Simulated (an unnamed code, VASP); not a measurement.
CsCl in VASP and in the unnamed code

The input POSCAR:

```
CsCl
1.0
    4.2000000000      0.0000000000      0.0000000000
    0.0000000000      4.2000000000      0.0000000000
    0.0000000000      0.0000000000      4.2000000000
Cs Cl
1 1
Direct
    0.0000000000      0.0000000000      0.0000000000
    0.5000000000      0.5000000000      0.5000000000
```

The input INCAR.step1:

```
PREC = Accurate
ENCUT = 550
ISMEAR = -1
SIGMA = 0.02
LREAL = False
LASPH = True
NELM = 120
NBANDS = 15
GGA = PE
ALGO = Normal
EDIFF = 1E-5
LWAVE = True
LCHARG = False
GGA_COMPAT = False
```

File INCAR.step2:

```
PREC = Accurate
ENCUT = 550
EDIFF = 1E-6
ISMEAR = -1
SIGMA = 0.02
LREAL = False
LASPH = True
NELM = 120
ALGO = Normal
ISIF = 2
LWAVE = False
LCHARG = False
METAGGA = R2SCAN
LMIXTAU = True
NBANDS = 15
ISTART = 1
GGA_COMPAT = False
```

KPOINTS

```
regular mesh
0
Gamma
  6 6 6
```

Input for the unnamed code:

```yaml
crystal:
  lattice:
    - [4.2, 0, 0]
    - [0, 4.2, 0]
    - [0, 0, 4.2]
  atoms:
    - { symbol: Cs, position: [0, 0, 0] }
    - { symbol: Cl, position: [0.5, 0.5, 0.5] }
kpoints:
  mp_grid: { grid: [6, 6, 6] }
hamiltonian:
  xc: r2scan
  pseudopotentials:
    kind: all_electron
    relativity: scalar
    datasets: crystal
    dataset_attempts: all
    nuclear_model: point
scf:
  occupations: { method: fermi_dirac, width: 0.02 }
  convergence: { dr2_threshold: "1e-9 eV" }
  max_iter: 300
output:
  forces: true
  stress: true
  eigenvalues: true
```

Alike in both runs: task single point; functional r2SCAN; k mesh 6 × 6 × 6; occupations fermi-dirac, width 0.02 eV; no spin polarisation.

```csv
,VASP,unnamed code
version,VASP 6.6.1,unnamed-code development build
potentials or method,"VASP PAW PBE potentials, release 64 (Cs_sv, Cl), cutoff 550 eV","plane waves, all-electron PAW datasets generated for the crystal"
```

```tsv
	VASP	unnamed code	unnamed code less VASP
gap on the k mesh at the Fermi level (eV)	5.79	5.80	+0.013
```

VASP's potentials were made for PBE, not for r2SCAN. The unnamed code ran all-electron here, and VASP with PAW potentials.

Neither program's run includes spin-orbit coupling.

Launch command: `mpirun -np 1 vasp_std > vasp.out`.
